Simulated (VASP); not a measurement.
# Sn in VASP: single point with PBEsol

Aim: the single point of Sn with PBEsol.

Everything below comes from runs of VASP 6.6.1. Logs are shortened: lines on timing, memory, paths and dates and some standing lists are left out, and cuts for length are marked.

### 1 The cell of the first run

The typed cell holds 1 atom: a = 3.281 Å, b = 3.281 Å, c = 3.281 Å, α = 115.45°, β = 115.44°, γ = 98.09°.

### 2 Single point, PBEsol

POSCAR reads:

```
Sn
1.0
   -1.7519687893      1.7521611248      2.1503530699
    1.7519687893     -1.7521611248      2.1503530699
    1.7519687893      1.7521611248     -2.1503530699
Sn
1
Direct
    0.0000000000      0.0000000000      0.0000000000
```

INCAR.step1 reads:

```
SYSTEM = Sn
ALGO = Fast
EDIFF = 1E-6
ENCUT = 520
GGA = PS
ISIF = 2
ISMEAR = 0
LASPH = .True.
LCHARG = .True.
LREAL = .False.
LWAVE = .False.
NBANDS = 13
NELM = 60
PREC = Accurate
SIGMA = 0.1
```

KPOINTS.step1 reads:

```
k-points
0
Gamma
  16 16 16
  0 0 0
```

INCAR.step2 reads:

```
SYSTEM = Sn
ALGO = Fast
EDIFF = 1E-6
ENCUT = 520
GGA = PS
ICHARG = 11
ISIF = 2
ISMEAR = -5
LASPH = .True.
LCHARG = .False.
LORBIT = 11
LREAL = .False.
LWAVE = .False.
NBANDS = 13
NEDOS = 2001
NELM = 60
PREC = Accurate
SIGMA = 0.1
```

KPOINTS.step2 reads:

```
k-points
0
Gamma
  24 24 24
  0 0 0
```

Potentials or basis: VASP PAW PBE potentials, release 64 (Sn_d).

Launch:

```
> cat potpaw_PBE.64/Sn_d/POTCAR > POTCAR
> cp INCAR.step1 INCAR
> cp KPOINTS.step1 KPOINTS
> mpirun -np 1 vasp_std > vasp.out
> cp INCAR.step2 INCAR
> cp KPOINTS.step2 KPOINTS
> mpirun -np 1 vasp_std > vasp.out
```

OUTCAR:

```text
SYSTEM = Sn
   EDIFF = 1E-6
   ENCUT = 520
   GGA = PS
   ICHARG = 11
   ISIF = 2
   ISMEAR = -5
   LASPH = .True.
   LORBIT = 11
   LREAL = .False.
   NELM = 60
   PREC = Accurate

 ion  position               nearest neighbor table
   1  0.000  0.000  0.000-

  LATTYP: Found a body centered orthorhombic cell.
 ALAT       =     3.5039375786
 B/A-ratio  =     1.0001097825
 C/A-ratio  =     1.2273923389

  Lattice vectors:

 A1 = (  -1.7519687893,   1.7521611248,   2.1503530699)
 A2 = (   1.7519687893,  -1.7521611248,   2.1503530699)
 A3 = (   1.7519687893,   1.7521611248,  -2.1503530699)

Analysis of symmetry for initial positions (statically):
=====================================================================
 Subroutine PRICEL returns:
 Original cell was already a primitive cell.

 Routine SETGRP: Setting up the symmetry group for a
 body centered orthorhombic supercell.

 Subroutine GETGRP returns: Found  8 space group operations
 (whereof  8 operations were pure point group operations)
 out of a pool of  8 trial point group operations.

The static configuration has the point symmetry D_2h.

Analysis of symmetry for dynamics (positions and initial velocities):
=====================================================================
 Subroutine PRICEL returns:
 Original cell was already a primitive cell.

 Routine SETGRP: Setting up the symmetry group for a
 body centered orthorhombic supercell.

 Subroutine GETGRP returns: Found  8 space group operations
 (whereof  8 operations were pure point group operations)
 out of a pool of  8 trial point group operations.

The dynamic configuration has the point symmetry D_2h.

 Subroutine INISYM returns: Found  8 space group operations
 (whereof  8 operations are pure point group operations),
 and found     1 'primitive' translations

----------------------------------------------------------------------------------------

                                     Primitive cell

  volume of cell :      26.4040

  direct lattice vectors                    reciprocal lattice vectors
    -1.751968789  1.752161125  2.150353070     0.000000000  0.285361884  0.232519955
     1.751968789 -1.752161125  2.150353070     0.285393212  0.000000000  0.232519955
     1.751968789  1.752161125 -2.150353070     0.285393212  0.285361884  0.000000000

  length of vectors
     3.280774538  3.280774538  3.280774538     0.368099083  0.368123369  0.403584799

  position of ions in fractional coordinates (direct lattice)
     0.000000000  0.000000000  0.000000000

  ion indices of the primitive-cell ions
   primitive index   ion index
                 1           1

----------------------------------------------------------------------------------------

 KPOINTS: k-points

Automatic generation of k-mesh.
 Grid dimensions read from file:
 generate k-points for:   24   24   24

 Generating k-lattice:

  Cartesian coordinates                     Fractional coordinates (reciprocal lattice)
     0.000000000  0.011890079  0.009688331     0.041666667  0.000000000  0.000000000
     0.011891384  0.000000000  0.009688331    -0.000000000  0.041666667  0.000000000
     0.011891384  0.011890079  0.000000000    -0.000000000  0.000000000  0.041666667

  Length of vectors
     0.015337462  0.015338474  0.016816033

  Shift w.r.t. Gamma in fractional coordinates (k-lattice)
     0.000000000  0.000000000  0.000000000

 TETIRR: Found  34748 inequivalent tetrahedra from    82944

 Subroutine IBZKPT returns following result:
 ===========================================

 Found   1963 irreducible k-points:

 Following reciprocal coordinates:
            Coordinates               Weight
  0.000000  0.000000  0.000000      1.000000
  0.041667  0.000000 -0.000000      4.000000
  0.083333  0.000000 -0.000000      4.000000
  0.125000  0.000000 -0.000000      4.000000
  0.166667  0.000000 -0.000000      4.000000
  0.208333  0.000000  0.000000      4.000000
[... 16 lines left out ...]
  0.375000  0.041667 -0.000000      8.000000
  0.416667  0.041667 -0.000000      8.000000
 [... further k-points ...]
   k-points           NKPTS =   1963   k-points in BZ     NKDIM =   1963   number of bands    NBANDS=     13
   number of dos      NEDOS =   2001   number of ions     NIONS =      1
   total plane-waves  NPLWV =  13824
   dimension x,y,z NGX =    24 NGY =   24 NGZ =   24
   dimension x,y,z NGXF=    48 NGYF=   48 NGZF=   48
   ions per type =               1
   NGX,Y,Z   is equivalent  to a cutoff of  12.16, 12.16, 12.16 a.u.
   NGXF,Y,Z  is equivalent  to a cutoff of  24.32, 24.32, 24.32 a.u.
 SYSTEM =  Sn
   PREC   = accura    normal or accurate (medium, high low for compatibility)
   ISTART =      0    job   : 0-new  1-cont  2-samecut
   ICHARG =     11    charge: 1-file 2-atom 10-const
   ISPIN  =      1    spin polarized calculation?
   LNONCOLLINEAR =      F non collinear calculations
   LSORBIT =      F    spin-orbit coupling
   LASPH  =      T    aspherical Exc in radial PAW
   ENCUT  =  520.0 eV  38.22 Ry    6.18 a.u.   6.10  6.10  6.10*2*pi/ulx,y,z
   NELM   =     60;   NELMIN=  2; NELMDL=  0     # of ELM steps
   EDIFF  = 0.1E-05   stopping-criterion for ELM
   LREAL  =      F    real-space projection
   EDIFFG = 0.1E-04   stopping-criterion for IOM
   NSW    =      0    number of steps for IOM
   IBRION =     -1    ionic relax: 0-MD 1-quasi-New 2-CG
   NFREE  =      0    steps in history (QN), initial steepest desc. (CG)
   ISIF   =      2    stress and relaxation
   ISYM   =      2    0-nonsym 1-usesym 2-fastsym
   POTIM  = 0.5000    time-step for ionic-motion
   TEBEG  =    0.0;   TEEND  =   0.0 temperature during run
   PSTRESS=    0.0 pullay stress
   NELECT =      14.0000    total number of electrons
   NUPDOWN=      -1.0000    fix difference up-down
   EMIN   =  10.00;   EMAX   =-10.00  energy-range for DOS
   EFERMI =   0.00;   METHOD = LEGACY
   ISMEAR =    -5;   SIGMA  =   0.10  broadening in eV -4-tet -1-fermi 0-gaus
   EFERMI_NEDOS =   21; number of points for ismear=-14 and -15
   IALGO  =     68    algorithm
   IMIX   =      4    mixing-type and parameters
     AMIX     =   0.40;   BMIX     =  1.00
     AMIX_MAG =   1.60;   BMIX_MAG =  1.00
  volume/ion in A,a.u.               =      26.40       178.18
  Fermi-wavevector in a.u.,A,eV,Ry     =   1.325035  2.503954 23.888002  1.755719
  Thomas-Fermi vector in A             =   2.454526
   LORBIT       =     11    0 simple, 1 ext, 2 COOP (PROOUT), +10 PAW based schemes
   GGA     = PS    functional components
   LHFCALC =     F    Hartree Fock is set to
   AEXX    =    0.0000 exact exchange contribution
   IVDW    =     0    specifies the selected vdW correction
   LEPSILON=     F    determine dielectric tensor
   LRPA    =     F    only Hartree local field effects (RPA)
 non-spin polarized calculation
 RMM-DIIS sequential band-by-band and
 Fermi weights with tetrahedron method with Bloechl corrections
  energy-cutoff  :      520.00
  volume of cell :       26.40
 maximum number of plane-waves:       734

 number of electron      14.0000012 magnetization

 Free energy of the ion-electron system (eV)
  ---------------------------------------------------
  ext. energy  EPLUGINS =         0.00000000
  ---------------------------------------------------
  free energy    TOTEN  =        -4.23527557 eV

  energy without entropy =       -4.23527557  energy(sigma->0) =       -4.23527557

 E-fermi :   8.3462     XC(G=0): -10.6392

 val. band max:        8.4982484924   @ k =   0.2917  -0.2917   0.2500
 cond. band min:       8.1117732503   @ k =  -0.2917   0.2917   0.2917
 fundamental gap:     -0.3864752421
 Fermi energy:         8.3462050739

 k-point     1 :       0.0000    0.0000    0.0000
  band No.  band energies     occupation
      1     -13.1633      2.00000
      2     -13.1632      2.00000
      3     -13.1048      2.00000
      4     -13.0770      2.00000
      5     -13.0066      2.00000
      6      -3.0323      2.00000
      7      16.1247      0.00000
      8      16.4162      0.00000
      9      16.4183      0.00000
     10      19.2216      0.00000
     11      20.3835      0.00000
     12      20.3861      0.00000
     13      20.9446      0.00000

 k-point     2 :       0.0417    0.0000   -0.0000
  band No.  band energies     occupation
      1     -13.1621      2.00000
      2     -13.1614      2.00000
      3     -13.1041      2.00000
      4     -13.0768      2.00000
      5     -13.0073      2.00000
      6      -2.9954      2.00000
      7      15.8130      0.00000
      8      16.2511      0.00000
      9      16.3078      0.00000
     10      18.9395      0.00000
     11      20.5083      0.00000
     12      20.6853      0.00000
     13      21.3253      0.00000

 k-point     3 :       0.0833    0.0000   -0.0000
  band No.  band energies     occupation
      1     -13.1586      2.00000
      2     -13.1568      2.00000
      3     -13.1013      2.00000
      4     -13.0764      2.00000
      5     -13.0092      2.00000
      6      -2.8844      2.00000
      7      14.7827      0.00000
      8      16.0181      0.00000
      9      16.1176      0.00000
     10      18.6547      0.00000
     11      20.7372      0.00000
     12      20.9540      0.00000
     13      21.5642      0.00000
[... 305 lines left out ...]
 k-point    23 :       0.3750    0.0417   -0.0000
  band No.  band energies     occupation
      1     -13.1678      2.00000
      2     -13.1375      2.00000
      3     -13.0786      2.00000
      4     -13.0004      2.00000
      5     -12.9638      2.00000
      6       0.2282      2.00000
      7       5.4240      2.00000
      8      12.9926      0.00000
      9      14.7461      0.00000
     10      18.0070      0.00000
     11      18.6435      0.00000
     12      19.8083      0.00000
     13      22.1530      0.00000

 k-point    24 :       0.4167    0.0417   -0.0000
  band No.  band energies     occupation
      1     -13.1706      2.00000
      2     -13.1387      2.00000
      3     -13.0803      2.00000
      4     -12.9945      2.00000
      5     -12.9517      2.00000
      6       0.8793      2.00000
      7       4.4623      2.00000
      8      12.8931      0.00000
      9      14.6189      0.00000
     10      17.9327      0.00000
     11      18.4737      0.00000
     12      19.6881      0.00000
     13      21.9939      0.00000

 [... further k-points ...]

------------------------ aborting loop because EDIFF is reached ----------------------------------------

  FORCE on cell =-STRESS in cart. coord.  units (eV):
  Direction    XX          YY          ZZ          XY          YZ          ZX
  --------------------------------------------------------------------------------------
  -------------------------------------------------------------------------------------
  Total        0.0265730      0.0262790      0.0301302     -0.0000000      0.0000000      0.0000000
  in kB        1.6124291      1.5945906      1.8282769     -0.0000000      0.0000000      0.0000000
  external PRESSURE =       1.6784322 kB  Pullay stress =       0.0000000 kB

 VOLUME and BASIS-vectors are now :
 -----------------------------------------------------------------------------
  energy-cutoff  :      520.00
  volume of cell :       26.40
      direct lattice vectors                 reciprocal lattice vectors
    -1.751968789  1.752161125  2.150353070     0.000000000  0.285361884  0.232519955
     1.751968789 -1.752161125  2.150353070     0.285393212  0.000000000  0.232519955
     1.751968789  1.752161125 -2.150353070     0.285393212  0.285361884  0.000000000

 POSITION                                       TOTAL-FORCE (eV/Angst)
 -----------------------------------------------------------------------------------
      0.00000      0.00000      0.00000        -0.000000      0.000000      0.000000
 -----------------------------------------------------------------------------------
    total drift:                               -0.000000      0.000000     -0.000000

  FREE ENERGIE OF THE ION-ELECTRON SYSTEM (eV)
  ---------------------------------------------------
  free  energy   TOTEN  =        -4.2352755716 eV

  energy  without entropy=       -4.2352755716  energy(sigma->0) =       -4.23527557

 total charge

# of ion       s       p       d       tot
------------------------------------------
    1        1.293   0.898   9.980  12.170
```

It took 6.3 min on 1 thread of Intel Xeon Platinum 8259CL at 2.50GHz (Skylake/Cascade Lake), shared host; peak memory 0.74 GiB.

What came out:

```
Valence electrons inside the program's atomic spheres : Sn 12.17
```

Caveat: the PAW data sets were made with another functional, which shifts forces and pressure a little; spin-orbit coupling is left out, which moves the levels of the heavy elements.
